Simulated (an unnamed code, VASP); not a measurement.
Two plane-wave programs on SnO

```
CELL_PARAMETERS angstrom
3.82015 0.00030 0.00000
-0.00031 3.82015 0.00000
0.00000 0.00000 22.22608
ATOMIC_POSITIONS crystal
Sn 0.99995 0.99995 0.20246
Sn 0.49995 0.49995 0.30878
Sn 0.99995 0.99995 0.50225
Sn 0.49995 0.49995 0.60857
O 0.99995 0.49995 0.25562
O 0.49995 0.99995 0.25562
O 0.99995 0.49995 0.55541
O 0.49995 0.99995 0.55541
```

Alike in both runs: task single point; functional PBE; dispersion D3(BJ); k mesh 7 × 7 × 1; occupations gaussian, width 0.05 eV; no spin polarisation.

|  | VASP | unnamed code |
| --- | --- | --- |
| version | VASP 6.6.1 | unnamed code |
| potentials or method | VASP PAW PBE potentials, release 64 (Sn_d, O) | scalar-relativistic, plane waves, PAW |
| plane-wave cutoff (eV) | 520 | 420 |
| valence electrons in the cell | 80 | 80 |

The unnamed code gave:

- gap on the k mesh at the Fermi level (eV): 2.64
- least direct gap on the mesh (eV): 2.65
- rms of the force components (eV/Å): 0.026

Q: Which values does VASP return?

A: gap on the k mesh at the Fermi level (eV): 2.59; least direct gap on the mesh (eV): 2.61; rms of the force components (eV/Å): 0.058.

The unnamed code's warnings: structure snapped to symmetry.

Cost of the runs:

|  | VASP | unnamed code |
| --- | --- | --- |
| wall time | not given | 19 s |
| run on | 1 core | 2 threads |
| processor | virtual AMD Turin | Arm Neoverse N1 |
| launch command | `mpirun -np 1 vasp_std > vasp.out` | `dft run input.yaml --threads 2 --pin off --max-ram 6144MiB --backend cpu --events-out ev --progress --plain --runs-dir out` |

Each run was timed once on a shared host, so it is rough. A run may also have computed things that aren't shown. The unnamed code was a development build. These times show the scale of the cost.
